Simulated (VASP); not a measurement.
# H3C2N in VASP: notebook

H3C2N is run at these levels: PBE+D3(BJ); tasks: single point.

Everything below comes from runs of VASP 6.6.1. Logs are shortened: lines on timing, memory, paths and dates and some standing lists are left out, and cuts for length are marked.

## (1) The cell of the first run

The cell holds a disordered packing, 36 atoms: a = 8.052 Å, b = 8.052 Å, c = 8.052 Å, α = 90.00°, β = 90.00°, γ = 90.00°.

## (2) Single point, PBE+D3(BJ)

Input file INCAR:

```
PREC = Accurate
ENCUT = 520
EDIFF = 1E-6
ISMEAR = -1
SIGMA = 0.05
LREAL = Auto
LASPH = True
NELM = 120
ALGO = Normal
ISIF = 2
LWAVE = False
LCHARG = False
GGA = PE
IVDW = 12
NBANDS = 72
GGA_COMPAT = False
```

Input file KPOINTS:

```
Automatic mesh
0
Gamma
  1 1 1
```

Input file POSCAR:

```
H3C2N
1.0
    8.0517480000      0.0000000000      0.0000000000
    0.0000000000      8.0517480000      0.0000000000
    0.0000000000      0.0000000000      8.0517480000
C N H
12 6 18
Direct
    0.7444843033      0.5870650696      0.5342318215
    0.7557489380      0.6771821473      0.6878382185
    0.7928713119      0.0121588505      0.5045488259
    0.6502563170     -0.0447604669      0.4034527658
    0.3517869660      0.5869657123      0.3234452941
    0.2244854161      0.6139163819      0.4399293172
    0.1235756509      0.9198623703      0.0979911443
    0.2130220668      1.0759899590      0.1343310794
    0.1404042948      0.4452697725      0.8680599542
    0.1102617717      0.2977241712      0.7709878650
    0.6776292552      0.3014624899      0.9821097233
    0.6132084611      0.2867824477      0.8149534735
    0.7654859541      0.7343001793      0.8184558185
    0.5333003467     -0.0706927241      0.3193468052
    0.1183221333      0.6442079409      0.5314373972
    0.2709597966      1.1996649672      0.1738256090
    0.1081255896      0.1795262346      0.6845842667
    0.5388643559      0.2919862867      0.6897011680
    0.6734562483      0.4657746368      0.5407645644
    0.6974137790      0.6651723328      0.4397181829
    0.8750646443      0.5592201842      0.4932966109
    0.7814328019      0.1441301938      0.4989475577
    0.7884623314     -0.0413450595      0.6268949301
    0.9123733132     -0.0226286267      0.4515541222
    0.4595027067      0.5401311616      0.3991928212
    0.3305741809      0.4776850940      0.2418356859
    0.3821157841      0.6947311317      0.2491881266
    0.0527959891      0.9419569515     -0.0185549771
    0.2016829141      0.8131029436      0.0844164522
    0.0406743977      0.8953956333      0.2042786237
    0.2663148424      0.4625206849      0.9090696828
    0.1089701267      0.5567610909      0.7912194967
    0.0624336479      0.4543609661      0.9771542776
    0.6893782567      0.4393828520      1.0113828699
    0.5942436350      0.2445555922      1.0783621147
    0.8109419222      0.2557829679      0.9936103316
```

Potentials or basis: VASP PAW PBE potentials, release 64 (C, N, H).

The run is started by

```bash
$ cat potpaw_PBE.64/C/POTCAR potpaw_PBE.64/N/POTCAR potpaw_PBE.64/H/POTCAR > POTCAR
$ mpirun -np 1 vasp_gam > vasp.out
```

OUTCAR:

```text
PREC = Accurate
   ENCUT = 520
   EDIFF = 1E-6
   ISMEAR = -1
   LREAL = Auto
   LASPH = True
   NELM = 120
   ISIF = 2
   GGA = PE
   IVDW = 12
 IVDW          = 12

 ion  position               nearest neighbor table
   1  0.744  0.587  0.534-  20 1.06  21 1.12  19 1.13   2 1.44
   2  0.756  0.677  0.688-  13 1.15   1 1.44
   3  0.793  0.012  0.505-  22 1.07  23 1.08  24 1.09   4 1.48
   4  0.650  0.955  0.403-  14 1.18   3 1.48
   5  0.352  0.587  0.323-  27 1.08  26 1.11  25 1.13   6 1.41
   6  0.224  0.614  0.440-  15 1.15   5 1.41
   7  0.124  0.920  0.098-  29 1.07  30 1.10  28 1.11   8 1.48
   8  0.213  0.076  0.134-  16 1.14   7 1.48
   9  0.140  0.445  0.868-  31 1.08  33 1.08  32 1.12  10 1.44
  10  0.110  0.298  0.771-  17 1.18   9 1.44
  11  0.678  0.301  0.982-  35 1.12  36 1.14  34 1.14  12 1.45
  12  0.613  0.287  0.815-  18 1.17  11 1.45
  13  0.765  0.734  0.818-   2 1.15
  14  0.533  0.929  0.319-   4 1.18
  15  0.118  0.644  0.531-   6 1.15
  16  0.271  0.200  0.174-   8 1.14
  17  0.108  0.180  0.685-  10 1.18
  18  0.539  0.292  0.690-  12 1.17
[... 16 lines left out ...]
  35  0.594  0.245  0.078-  11 1.12
  36  0.811  0.256  0.994-  11 1.14

  LATTYP: Found a simple cubic cell.
 ALAT       =     8.0517480000

  Lattice vectors:

 A1 = (   8.0517480000,   0.0000000000,   0.0000000000)
 A2 = (   0.0000000000,   8.0517480000,   0.0000000000)
 A3 = (   0.0000000000,   0.0000000000,   8.0517480000)

Analysis of symmetry for initial positions (statically):
=====================================================================
 Subroutine PRICEL returns:
 Original cell was already a primitive cell.

 Routine SETGRP: Setting up the symmetry group for a
 simple cubic supercell.

 Subroutine GETGRP returns: Found  1 space group operations
 (whereof  1 operations were pure point group operations)
 out of a pool of 48 trial point group operations.

The static configuration has the point symmetry C_1 .

Analysis of symmetry for dynamics (positions and initial velocities):
=====================================================================
 Subroutine PRICEL returns:
 Original cell was already a primitive cell.

 Routine SETGRP: Setting up the symmetry group for a
 simple cubic supercell.

 Subroutine GETGRP returns: Found  1 space group operations
 (whereof  1 operations were pure point group operations)
 out of a pool of 48 trial point group operations.

The dynamic configuration has the point symmetry C_1 .

 Subroutine INISYM returns: Found  1 space group operations
 (whereof  1 operations are pure point group operations),
 and found     1 'primitive' translations

----------------------------------------------------------------------------------------

                                     Primitive cell

  volume of cell :     522.0000

  direct lattice vectors                    reciprocal lattice vectors
     8.051748000  0.000000000  0.000000000     0.124196634  0.000000000  0.000000000
     0.000000000  8.051748000  0.000000000     0.000000000  0.124196634  0.000000000
     0.000000000  0.000000000  8.051748000     0.000000000  0.000000000  0.124196634

  length of vectors
     8.051748000  8.051748000  8.051748000     0.124196634  0.124196634  0.124196634

  position of ions in fractional coordinates (direct lattice)
     0.744484303  0.587065070  0.534231822
     0.755748938  0.677182147  0.687838218
     0.792871312  0.012158851  0.504548826
     0.650256317  0.955239533  0.403452766
     0.351786966  0.586965712  0.323445294
     0.224485416  0.613916382  0.439929317
[... 28 lines left out ...]
     0.594243635  0.244555592  0.078362115
     0.810941922  0.255782968  0.993610332

  ion indices of the primitive-cell ions
   primitive index   ion index
                 1           1
                 2           2
                 3           3
                 4           4
                 5           5
                 6           6
[... 28 lines left out ...]
                35          35
                36          36

----------------------------------------------------------------------------------------

 KPOINTS: Automatic mesh

Automatic generation of k-mesh.
 Grid dimensions read from file:
 generate k-points for:    1    1    1

 Generating k-lattice:

  Cartesian coordinates                     Fractional coordinates (reciprocal lattice)
     0.124196634  0.000000000  0.000000000     1.000000000  0.000000000  0.000000000
     0.000000000  0.124196634  0.000000000     0.000000000  1.000000000  0.000000000
     0.000000000  0.000000000  0.124196634     0.000000000  0.000000000  1.000000000

  Length of vectors
     0.124196634  0.124196634  0.124196634

  Shift w.r.t. Gamma in fractional coordinates (k-lattice)
     0.000000000  0.000000000  0.000000000

 Subroutine IBZKPT returns following result:
 ===========================================

 Found      1 irreducible k-points:

 Following reciprocal coordinates:
            Coordinates               Weight
  0.000000  0.000000  0.000000      1.000000
   k-points           NKPTS =      1   k-points in BZ     NKDIM =      1   number of bands    NBANDS=     72
   number of dos      NEDOS =    301   number of ions     NIONS =     36
   total plane-waves  NPLWV = 216000
   dimension x,y,z NGX =    60 NGY =   60 NGZ =   60
   dimension x,y,z NGXF=   120 NGYF=  120 NGZF=  120
   ions per type =              12   6  18
   NGX,Y,Z   is equivalent  to a cutoff of  12.39, 12.39, 12.39 a.u.
   NGXF,Y,Z  is equivalent  to a cutoff of  24.78, 24.78, 24.78 a.u.
 SYSTEM =  unknown system
   PREC   = accura    normal or accurate (medium, high low for compatibility)
   ISTART =      0    job   : 0-new  1-cont  2-samecut
   ICHARG =      2    charge: 1-file 2-atom 10-const
   ISPIN  =      1    spin polarized calculation?
   LNONCOLLINEAR =      F non collinear calculations
   LSORBIT =      F    spin-orbit coupling
   LASPH  =      T    aspherical Exc in radial PAW
   ENCUT  =  520.0 eV  38.22 Ry    6.18 a.u.  14.97 14.97 14.97*2*pi/ulx,y,z
   NELM   =    120;   NELMIN=  2; NELMDL= -5     # of ELM steps
   EDIFF  = 0.1E-05   stopping-criterion for ELM
   LREAL  =      T    real-space projection
   EDIFFG = 0.1E-04   stopping-criterion for IOM
   NSW    =      0    number of steps for IOM
   IBRION =     -1    ionic relax: 0-MD 1-quasi-New 2-CG
   NFREE  =      0    steps in history (QN), initial steepest desc. (CG)
   ISIF   =      2    stress and relaxation
   ISYM   =      2    0-nonsym 1-usesym 2-fastsym
   POTIM  = 0.5000    time-step for ionic-motion
   TEBEG  =    0.0;   TEEND  =   0.0 temperature during run
   PSTRESS=    0.0 pullay stress
   NELECT =      96.0000    total number of electrons
   NUPDOWN=      -1.0000    fix difference up-down
   EMIN   =  10.00;   EMAX   =-10.00  energy-range for DOS
   EFERMI =   0.00;   METHOD = LEGACY
   ISMEAR =    -1;   SIGMA  =   0.05  broadening in eV -4-tet -1-fermi 0-gaus
   EFERMI_NEDOS =   21; number of points for ismear=-14 and -15
   IALGO  =     38    algorithm
   IMIX   =      4    mixing-type and parameters
     AMIX     =   0.40;   BMIX     =  1.00
     AMIX_MAG =   1.60;   BMIX_MAG =  1.00
  volume/ion in A,a.u.               =      14.50        97.85
  Fermi-wavevector in a.u.,A,eV,Ry     =   0.930983  1.759303 11.792568  0.866729
  Thomas-Fermi vector in A             =   2.057429
   LORBIT       =      0    0 simple, 1 ext, 2 COOP (PROOUT), +10 PAW based schemes
   GGA     = PE    functional components
   LHFCALC =     F    Hartree Fock is set to
   AEXX    =    0.0000 exact exchange contribution
   IVDW    =    12    specifies the selected vdW correction
   LEPSILON=     F    determine dielectric tensor
   LRPA    =     F    only Hartree local field effects (RPA)
 non-spin polarized calculation
  energy-cutoff  :      520.00
  volume of cell :      522.00
 maximum number of plane-waves:      6999
 NGX is ok and might be reduce to    60

 number of electron      95.9999997 magnetization

 Free energy of the ion-electron system (eV)
  ---------------------------------------------------
  ext. energy  EPLUGINS =         0.00000000
  ---------------------------------------------------
  free energy    TOTEN  =      -220.16646684 eV

  energy without entropy =     -220.16646684  energy(sigma->0) =     -220.16646684

 E-fermi :  -3.2868     XC(G=0):  -6.1891

 val. band max:       -4.5683004608   @ k =   0.0000   0.0000   0.0000
 cond. band min:       1.5756133219   @ k =   0.0000   0.0000   0.0000
 fundamental gap:      6.1439137826
 Fermi energy:        -3.2868080720

 k-point     1 :       0.0000    0.0000    0.0000
  band No.  band energies     occupation
      1     -19.7998      2.00000
      2     -19.7469      2.00000
      3     -19.7289      2.00000
      4     -19.6864      2.00000
      5     -19.3845      2.00000
      6     -19.2192      2.00000
[... 52 lines left out ...]
     59       2.9056      0.00000
     60       2.9910      0.00000
 [bands above 60 left out]

------------------------ aborting loop because EDIFF is reached ----------------------------------------

 Edisp (eV)   -1.61785

 E8    (eV) :    -0.3880

  FORCE on cell =-STRESS in cart. coord.  units (eV):
  Direction    XX          YY          ZZ          XY          YZ          ZX
  --------------------------------------------------------------------------------------
  -------------------------------------------------------------------------------------
  Total       0.43288     0.88772     1.26907    -0.63447    -0.29262    -2.92192
  in kB       1.32863     2.72468     3.89518    -1.94739    -0.89816    -8.96826
  external pressure =        2.65 kB  Pullay stress =        0.00 kB

 VOLUME and BASIS-vectors are now :
 -----------------------------------------------------------------------------
  energy-cutoff  :      520.00
  volume of cell :      522.00
      direct lattice vectors                 reciprocal lattice vectors
     8.051748000  0.000000000  0.000000000     0.124196634  0.000000000  0.000000000
     0.000000000  8.051748000  0.000000000     0.000000000  0.124196634  0.000000000
     0.000000000  0.000000000  8.051748000     0.000000000  0.000000000  0.124196634

 POSITION                                       TOTAL-FORCE (eV/Angst)
 -----------------------------------------------------------------------------------
      5.99440      4.72690      4.30150         1.133868     -1.467292     -0.119448
      6.08510      5.45250      5.53830        -0.404757     -1.649022     -1.137536
      6.38400      0.09790      4.06250        -0.776029     -0.802845     -1.348463
      5.23570      7.69135      3.24850        -0.491515      0.164160     -0.558335
      2.83250      4.72610      2.60430         1.514628     -1.932909     -0.151944
      1.80750      4.94310      3.54220        -0.239317      0.230812     -0.625207
[... 28 lines left out ...]
      4.78470      1.96910      0.63095         0.450406      0.065603     -0.667714
      6.52950      2.05950      8.00030        -1.186793     -0.018038     -0.133456
 -----------------------------------------------------------------------------------
    total drift:                               -0.027089      0.018560      0.011168

  FREE ENERGIE OF THE ION-ELECTRON SYSTEM (eV)
  ---------------------------------------------------
  free  energy   TOTEN  =      -221.7843159425 eV

  energy  without entropy=     -221.7843159425  energy(sigma->0) =     -221.78431594
```

Wall time 1.8 min (1 thread of Intel Xeon 8481C, shared host); peak memory 0.47 GiB.

What came out:

```yaml
Free_energy: -221.7843 eV
Pressure: 0.3 GPa
Largest_force: 3.135 eV/Å
Band_gap_on_the_k_mesh: 6.14 eV
Dispersion_energy_per_atom: -0.045 eV
```

Forces on the atoms (eV/Å):
```
C    1.134 -1.467 -0.119
C   -0.405 -1.649 -1.138
C   -0.776 -0.803 -1.348
C   -0.492  0.164 -0.558
C    1.515 -1.933 -0.152
C   -0.239  0.231 -0.625
C   -0.536  1.564 -0.055
C   -1.220 -2.857 -0.422
C   -0.969  1.189 -0.563
C    0.795 -1.193 -0.815
C    1.226  0.810  0.889
C   -1.060  0.186 -0.202
N    0.169  0.932  1.764
N    1.239  0.067  0.797
N   -0.779  0.297  0.889
N    1.032  2.161  0.379
N   -0.422  1.084  0.934
N    0.695 -0.250  0.567
H    0.383  1.075  0.276
H   -0.747  0.722 -0.991
H   -0.567  0.039  0.351
H    0.171  1.022  0.519
H   -0.134  0.202  0.659
H    0.157 -0.147 -0.248
H   -0.214  0.622 -0.528
H   -0.446  0.225  0.210
H    0.274  0.455  0.099
H    0.037 -0.351  0.407
H    0.735 -0.431 -0.223
H   -0.097  0.040 -0.273
H    0.806 -0.394  0.010
H    0.106 -0.494  0.137
H   -0.374 -0.236  0.438
H   -0.261 -0.931 -0.263
H    0.450  0.066 -0.668
H   -1.187 -0.018 -0.133
```

Caveat: the k points lie up to 0.78 Å⁻¹ apart; the atoms stand as in a frame of molecular dynamics.

## (3) Single point, PBE+D3(BJ)

Input file INCAR:

```
ALGO     = Normal         # electronic algorithm
EDIFF    = 1E-6           # SCF threshold, eV
ENCUT    = 520            # plane-wave cutoff, eV
GGA      = PE             # functional
GGA_COMPAT= F            
ISIF     = 2              # what is computed and relaxed
ISMEAR   = -1             # smearing method
IVDW     = 12             # dispersion correction
LASPH    = T              # aspherical terms in the spheres
LCHARG   = F              # write CHGCAR
LREAL    = Auto         
LWAVE    = F              # write WAVECAR
NBANDS   = 72             # bands
NELM     = 120            # most SCF steps
PREC     = Accurate       # precision mode
SIGMA    = 0.05           # smearing width, eV
```

Input file KPOINTS:

```
k-points
0
Gamma
  1 1 1
```

Input file POSCAR:

```
H3C2N
1.0
    8.0517480000      0.0000000000      0.0000000000
    0.0000000000      8.0517480000      0.0000000000
    0.0000000000      0.0000000000      8.0517480000
C N H
12 6 18
Direct
    0.7152608353      0.6272178414      0.5096284683
    0.7438881594      0.6761637349      0.6817650031
    0.7834820464      0.0749526687      0.5197132349
    0.6465304180     -0.0086565054      0.4436427966
    0.3359270558      0.5758004349      0.3106902998
    0.2175055653      0.6354644979      0.4242681217
    0.1043375923      0.9197009146      0.0951718807
    0.1992734994      1.0689728491      0.1239234015
    0.1093054576      0.4315336247      0.8546591374
    0.1172416226      0.2685131229      0.7856430678
    0.6354272389      0.3058342114      0.9691187553
    0.5753160680      0.3251467880      0.7978764363
    0.7740306825      0.7068775625      0.8228027007
    0.5331388911     -0.0618499238      0.3733723410
    0.1211538165      0.6951782396      0.5142113241
    0.2802372851      1.1871211071      0.1322694153
    0.1207688070      0.1382681127      0.7294565106
    0.5179496427      0.3410315375      0.6677307834
    0.6731084977      0.4951843997      0.5005372746
    0.6219270648      0.7104668452      0.4566958628
    0.8362780355      0.6485672428      0.4452573528
    0.7535258182      0.2102773211      0.5330892124
    0.8232622283      0.0314962664      0.6419724015
    0.8933836479      0.0616760485      0.4339182001
    0.4448847629      0.5290155628      0.3757693360
    0.2852175701      0.4623964883      0.2478964816
    0.3800789593      0.6770827900      0.2319744731
   -0.0305647916      0.9509239484      0.0581985427
    0.1507871334      0.8505482288     -0.0136988887
    0.1004999163      0.8445619510      0.2065017435
    0.2280746988      0.4566089252      0.9150187015
    0.0925885907      0.5160866932      0.7502718664
    0.0083956925      0.4424629285      0.9473098264
    0.7106283008      0.4190270237      1.0050240022
    0.5237123666      0.2996367994      1.0611236219
    0.7101811930      0.1968765043      0.9793277187
```

Potentials or basis: VASP PAW PBE potentials, release 64 (C, N, H).

The run is started by

```bash
$ cat potpaw_PBE.64/C/POTCAR potpaw_PBE.64/N/POTCAR potpaw_PBE.64/H/POTCAR > POTCAR
$ mpirun -np 1 vasp_gam > vasp.out
```

It took 87 s on 1 thread of Intel Xeon 8481C, shared host; peak memory 0.47 GiB.

It converged, with:

```
Free energy                : -221.9712 eV
Pressure                   : 0.4 GPa
Largest force              : 2.858 eV/Å
Band gap on the k mesh     : 6.02 eV
Dispersion energy per atom : -0.045 eV
```

Forces on the atoms (eV/Å):
```
C    0.660 -0.149  0.186
C    0.382 -0.147  1.950
C    1.207  0.924 -0.606
C    0.185  0.922  0.439
C    0.525 -1.388 -0.734
C   -0.665  0.760  0.812
C   -1.670  0.394 -0.867
C   -0.366 -0.835 -0.533
C    0.011  0.234  0.301
C   -0.249  1.668  0.943
C   -1.308  1.803  0.664
C    0.404 -0.204  2.337
N   -0.531 -0.307 -2.104
N   -0.863 -0.514 -0.579
N   -0.241 -0.123  0.101
N    0.438  0.974  0.374
N    0.005 -2.622 -1.139
N   -0.567  0.125 -1.407
H    0.345  0.654  0.188
H    0.017 -0.211 -0.091
H   -0.485 -0.220  0.069
H    0.114 -0.685 -0.183
H   -0.147 -0.337  0.018
H   -0.484  0.156  0.641
H    0.147 -0.091  0.340
H    0.268  0.687 -0.196
H   -0.141 -0.033 -0.414
H    1.325 -0.186  0.487
H    0.189  0.105  0.253
H    0.011 -0.368  0.343
H    0.124  0.203  0.125
H   -0.152  0.545  0.048
H    0.197  0.071 -0.332
H   -0.432 -0.736 -0.370
H    1.235 -0.192 -1.239
H    0.510 -0.876  0.177
```

Stress tensor (GPa, compression positive):
```
-0.02 -0.27  0.24
-0.27  1.71 -0.20
 0.24 -0.20 -0.56
```

Levels at points of the mesh, in eV from the valence-band top:
```tsv
k point	band 45	band 46	band 47	band 48	band 49	band 50	band 51	band 52
(0.00, 0.00, 0.00)	-0.29	-0.25	-0.17	0.00	6.02	6.38	6.69	6.80
```

Caveat: the k points lie up to 0.78 Å⁻¹ apart.

[end of part 1 of 2]
